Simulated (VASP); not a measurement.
# HC6 in VASP: a series of runs, part 2 of 2

VASP 6.6.1. The steps go on from the part before.

## (5) Single point, LDA

Input file INCAR:

```
ALGO = Normal
DIPOL = 0.5 0.5 0.307
EDIFF = 1E-6
ENCUT = 520
GGA = CA
IDIPOL = 3
ISIF = 2
ISMEAR = 0
LASPH = T
LCHARG = F
LDIPOL = T
LREAL = F
LWAVE = F
NBANDS = 38
NELM = 80
PREC = Accurate
SIGMA = 0.1
```

Input file KPOINTS:

```
k-points
0
Gamma
  6 3 1
```

Input file POSCAR:

```
HC6
1.0
    4.8889075235      0.0000000000      0.0000000000
   -1.2222268809      8.7842777898      0.0000000000
    0.0000000000      0.0000000000     22.7472999250
C H
12 2
Direct
    0.0193593843      0.0774375370      0.1758450459
    0.5193593842      0.0774375370      0.1758450459
    0.2741992303      0.0967969212      0.2059521363
    0.7741992303      0.0967969212      0.2059521363
    0.2838789224      0.1355156897      0.2661663168
    0.7838789224      0.1355156897      0.2661663168
    0.0386178296      0.1544718076      0.2954947895
    0.5386178296      0.1544718076      0.2954947895
    0.0488209147      0.1952857701      0.3583563417
    0.5488209147      0.1952857701      0.3583563417
    0.3031079910      0.2124325380      0.3845423393
    0.8031079910      0.2124325380      0.3845423393
    0.0488209147      0.1287047909      0.4605953216
    0.0488209147      0.2618667493      0.4605953216
```

Potentials or basis: VASP PAW LDA potentials, release 64 (C, H).

Launch:

```sh
> cat potpaw_LDA.64/C/POTCAR potpaw_LDA.64/H/POTCAR > POTCAR
> mpirun -np 1 vasp_std > vasp.out
```

OUTCAR:

```text
EDIFF = 1E-6
   ENCUT = 520
   GGA = CA
   ISIF = 2
   ISMEAR = 0
   LASPH = T
   LREAL = F
   NELM = 80
   PREC = Accurate

 ion  position               nearest neighbor table
   1  0.019  0.077  0.176-   3 1.41   4 1.41
   2  0.519  0.077  0.176-   3 1.41   4 1.41
   3  0.274  0.097  0.206-   5 1.41   1 1.41   2 1.41
   4  0.774  0.097  0.206-   6 1.41   2 1.41   1 1.41
   5  0.284  0.136  0.266-   8 1.40   7 1.40   3 1.41
   6  0.784  0.136  0.266-   7 1.40   8 1.40   4 1.41
   7  0.039  0.154  0.295-   6 1.40   5 1.40   9 1.47
   8  0.539  0.154  0.295-   5 1.40   6 1.40  10 1.47
   9  0.049  0.195  0.358-  12 1.37  11 1.37   7 1.47
  10  0.549  0.195  0.358-  11 1.37  12 1.37   8 1.47
  11  0.303  0.212  0.385-  10 1.37   9 1.37
  12  0.803  0.212  0.385-   9 1.37  10 1.37
  13  0.049  0.129  0.461-
  14  0.049  0.262  0.461-

  LATTYP: Found a simple monoclinic cell.
 ALAT       =     4.8889075235
 B/A-ratio  =     4.6528390680
 C/A-ratio  =     1.8140861245
 COS(beta)  =    -0.1378104361

  Lattice vectors:

 A1 = (   4.8889075235,   0.0000000000,   0.0000000000)
 A2 = (   0.0000000000,   0.0000000000, -22.7472999250)
 A3 = (  -1.2222268809,   8.7842777898,   0.0000000000)

Analysis of symmetry for initial positions (statically):
=====================================================================
 Subroutine PRICEL returns:
 Original cell was already a primitive cell.

 Routine SETGRP: Setting up the symmetry group for a
 simple monoclinic supercell.

 Subroutine GETGRP returns: Found  1 space group operations
 (whereof  1 operations were pure point group operations)
 out of a pool of  4 trial point group operations.

The static configuration has the point symmetry C_1 .

Analysis of symmetry for dynamics (positions and initial velocities):
[... 157 lines left out ...]

 dipolmoment           0.000000      0.000000      0.318406 electrons x Angstroem

 number of electron      49.9999997 magnetization

 dipolmoment           0.000000      0.000000     -0.381431 electrons x Angstroem

 Free energy of the ion-electron system (eV)
  ---------------------------------------------------
  ext. energy  EPLUGINS =         0.00000000
  ---------------------------------------------------
  free energy    TOTEN  =      -113.08896685 eV

  energy without entropy =     -113.01449468  energy(sigma->0) =     -113.05173077

 E-fermi :  -4.3611     XC(G=0):  -1.9629

 val. band max:       -4.3722466462   @ k =   0.5000   0.3333   0.0000
 cond. band min:      -4.3247594274   @ k =   0.5000   0.0000   0.0000
 fundamental gap:      0.0474872188
 Fermi energy:        -4.3610836460

 k-point     1 :       0.0000    0.0000    0.0000
  band No.  band energies     occupation
      1     -23.1852      2.00000
      2     -21.5083      2.00000
      3     -19.0442      2.00000
      4     -18.9537      2.00000
      5     -18.9346      2.00000
      6     -17.4046      2.00000
[... 389 lines left out ...]
     36       1.3127      0.00000
     37       1.5220      0.00000
 [bands above 37 left out]

------------------------ aborting loop because EDIFF is reached ----------------------------------------

 vacuum level on the upper side and lower side of the slab       (xc-potential included)        -0.815         0.759

  FORCE on cell =-STRESS in cart. coord.  units (eV):
  Direction    XX          YY          ZZ          XY          YZ          ZX
  --------------------------------------------------------------------------------------
  -------------------------------------------------------------------------------------
  Total        0.6309599     -4.3394680      0.4694669      0.0972243      0.4991877     -0.1156614
  in kB        1.0348194     -7.1170388      0.7699593      0.1594548      0.8187036     -0.1896930
  external PRESSURE =      -1.7707533 kB  Pullay stress =       0.0000000 kB

 VOLUME and BASIS-vectors are now :
 -----------------------------------------------------------------------------
  energy-cutoff  :      520.00
  volume of cell :      976.89
      direct lattice vectors                 reciprocal lattice vectors
     4.888907524  0.000000000  0.000000000     0.204544675  0.028459938  0.000000000
    -1.222226881  8.784277790  0.000000000     0.000000000  0.113839751  0.000000000
     0.000000000  0.000000000 22.747299925     0.000000000  0.000000000  0.043961261

 POSITION                                       TOTAL-FORCE (eV/Angst)
 -----------------------------------------------------------------------------------
      0.00000      0.68023      4.00000        -0.008674      0.356792      1.643859
      2.44445      0.68023      4.00000         0.009355      0.470181      1.549792
      1.22223      0.85029      4.68486         0.055291     -0.790457     -3.029944
      3.66668      0.85029      4.68486        -0.056530     -0.798687     -3.032880
      1.22223      1.19041      6.05457         0.155052      0.274051      1.182902
      3.66668      1.19041      6.05457        -0.153481      0.296033      1.200784
     -0.00000      1.35692      6.72171         0.008463      0.408073      0.587186
      2.44445      1.35692      6.72171        -0.005527      0.107295      0.219993
     -0.00000      1.71544      8.15164        -0.012944     -0.022978     -0.398294
      2.44445      1.71544      8.15164         0.018061     -0.193556     -0.815513
      1.22223      1.86607      8.74730         0.019660     -0.351100      0.832970
      3.66668      1.86607      8.74730         0.031319     -0.002346      0.958518
      0.08137      1.13058     10.47730        -0.107921      3.744582     -0.297750
     -0.08138      2.30031     10.47730         0.047877     -3.497881     -0.601624
 -----------------------------------------------------------------------------------
    total drift:                                0.000563      0.000377     -0.000188

  FREE ENERGIE OF THE ION-ELECTRON SYSTEM (eV)
  ---------------------------------------------------
  free  energy   TOTEN  =      -113.0889668540 eV

  energy  without entropy=     -113.0144946828  energy(sigma->0) =     -113.05173077

 vacuum level on the upper side and lower side of the slab         0.390         1.998
```

Wall time 7.3 min (1 thread of AMD EPYC 9R45 (Zen 5), shared host); peak memory 0.75 GiB.

What came out:

```yaml
Free_energy: -113.0890 eV
Largest_force: 3.758 eV/Å
Band_gap_on_the_k_mesh: 0.05 eV
```

Forces on the atoms (eV/Å):
```
C   -0.009  0.357  1.644
C    0.009  0.470  1.550
C    0.055 -0.790 -3.030
C   -0.057 -0.799 -3.033
C    0.155  0.274  1.183
C   -0.153  0.296  1.201
C    0.008  0.408  0.587
C   -0.006  0.107  0.220
C   -0.013 -0.023 -0.398
C    0.018 -0.194 -0.816
C    0.020 -0.351  0.833
C    0.031 -0.002  0.959
H   -0.108  3.745 -0.298
H    0.048 -3.498 -0.602
```

## (6) Single point, LDA

Input file INCAR:

```
SYSTEM = HC6
  PREC = Accurate
  ENCUT = 520
  EDIFF = 1E-7
  ISMEAR = 0
  SIGMA = 0.1
  LREAL = .False.
  LASPH = .True.
  NELM = 60
  ALGO = Fast
  ISIF = 2
  LWAVE = .False.
  LCHARG = .False.
  LDIPOL = .True.
  IDIPOL = 3
  DIPOL = 0.5 0.5 0.303
  GGA = CA
  NBANDS = 38
```

Input file KPOINTS:

```
Automatic mesh
0
Gamma
  6 3 1
  0 0 0
```

POSCAR: that of step 5 with these lines changed.

```diff
@@ -20,3 +20,3 @@
     0.8031079910      0.2124325380      0.3845423393
-    0.0488209147      0.1287047909      0.4605953216
-    0.0488209147      0.2618667493      0.4605953216
+    0.0488209147      0.0458872986      0.4324601143
+    0.0488209147      0.3446842416      0.4324601143
```

Potentials or basis: VASP PAW LDA potentials, release 64 (C, H).

Launch:

```sh
> cat potpaw_LDA.64/C/POTCAR potpaw_LDA.64/H/POTCAR > POTCAR
> mpirun -np 1 vasp_std > vasp.out
```

It took 19 min on 1 thread of Oxide Virtual Turin-like, shared host; peak memory 0.74 GiB.

It converged, with:

| Property | Result |
| --- | --- |
| Free energy | -111.1884 eV |
| Largest force | 3.667 eV/Å |
| Band gap on the k mesh | 0.04 eV |

Forces in eV/Å, atoms in the order of the input:
```
C    0.023  0.494  2.065
C    0.006  0.583  1.955
C    0.073 -0.814 -3.300
C   -0.104 -0.987 -3.503
C    0.227  0.155  1.035
C   -0.208  0.359  1.162
C    0.019  0.409  1.006
C   -0.029  0.052  0.329
C   -0.179 -1.241 -3.423
C    0.224 -0.280 -1.154
C   -0.710 -0.609  2.680
C    1.016  2.358  2.618
H    1.179  1.489 -0.494
H   -1.538 -1.966 -0.976
```

Levels at points of the mesh, in eV from the valence-band top:
```csv
k point,band 21,band 22,band 23,band 24,band 25,band 26,band 27,band 28,band 29,band 30
"(0.00, 0.00, 0.00)",-2.12,-1.80,-0.77,-0.20,0.00,0.20,0.37,0.91,2.44,2.62
"(0.50, 0.00, 0.00)",-2.03,-1.83,-1.63,-0.33,0.00,0.04,0.69,2.33,3.02,3.28
```

Caveat: the smearing spreads over this small gap.

## (7) Overview

| cell | gap on the mesh (eV) | largest force (eV/Å) |
| --- | --- | --- |
| as given, atomic positions A | 0.08 | 4.40 |
| as given, atomic positions B | 0.06 | 3.16 |
| as given, atomic positions C | 0.08 | 3.36 |
| as given, atomic positions D | 0.05 | 3.76 |
| as given, atomic positions E | 0.04 | 3.67 |

Alike in all rows: task single point; level LDA; potentials or basis VASP PAW LDA potentials, release 64 (C, H); no spin polarisation; k mesh 6 × 3 × 1; cutoff (eV) 520; smearing gaussian 0.1 eV.

Caveats: the smearing spreads over this small gap (at least some runs).

Total energies depend on the potentials used, so only differences within one code and one set of settings carry meaning.

The gap in the log of VASP goes by the Fermi energy; the results here count the filled bands.